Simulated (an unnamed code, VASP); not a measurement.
# One calculation of Sc2GaAs3, two programs

```
Sc Ga As
1.0
     3.77869    0.00000    0.00000
     0.00000    3.77869    0.00000
     0.00000    0.00000   10.13927
Sc Ga As
2 1 3
Direct
  0.00000 0.00000 0.92462
  0.50000 0.50000 0.64894
  0.50000 0.50000 0.16961
  0.00000 0.00000 0.63475
  0.00000 0.00000 0.20992
  0.50000 0.50000 0.91216
```

Change from the starting cell: species swapped into the MnAl2Cr3 type (P4mm, No. 99).

Alike in both runs: task relaxation of cell and atoms; functional PBE; k mesh 8 × 8 × 4; occupations gaussian, width 0.1 eV; no spin polarisation.

|  | VASP | unnamed code |
| --- | --- | --- |
| version | VASP 6.6.1 | unnamed code |
| potentials or method | VASP PAW PBE potentials, release 64 (Sc_sv, Ga_d, As) | scalar-relativistic, plane waves, PAW |
| plane-wave cutoff (eV) | 600 | 420 |
| valence electrons in the cell | 50 | 80 |

```csv
,VASP,unnamed code,unnamed code less VASP
"gap on the k mesh at the Fermi level, each at its own relaxed structure (eV)",none,none,-
relaxed volume (Å³/atom),24.20,24.13,-0.073
relaxed length of the cell vector where the two differ most in proportion (Å),3.783,3.779,-0.0043
```

A gap of «none» marks a metal or a gap that the smearing closes. VASP's potentials hold 50 valence electrons a cell and the unnamed code's 80, so a difference there can come from the potentials and not from the codes.

Run times:

|  | VASP | unnamed code |
| --- | --- | --- |
| wall time | not given | 100 s |
| run on | 1 core | 1 thread |
| processor | Intel Xeon Platinum 8259CL (Skylake/Cascade Lake) | Intel Xeon Platinum 8375C (Ice Lake) |
| launch command | `mpirun -np 1 vasp_std > vasp.out` | `dft run input.yaml --threads 1 --pin off --max-ram 2560MiB --backend cpu --events-out ev --progress --plain --runs-dir out` |

Each time is that of a single run on a host shared with other jobs, which can slow it. The unnamed code's time covers its whole relaxation, of 2 steps. The unnamed code was a development build.
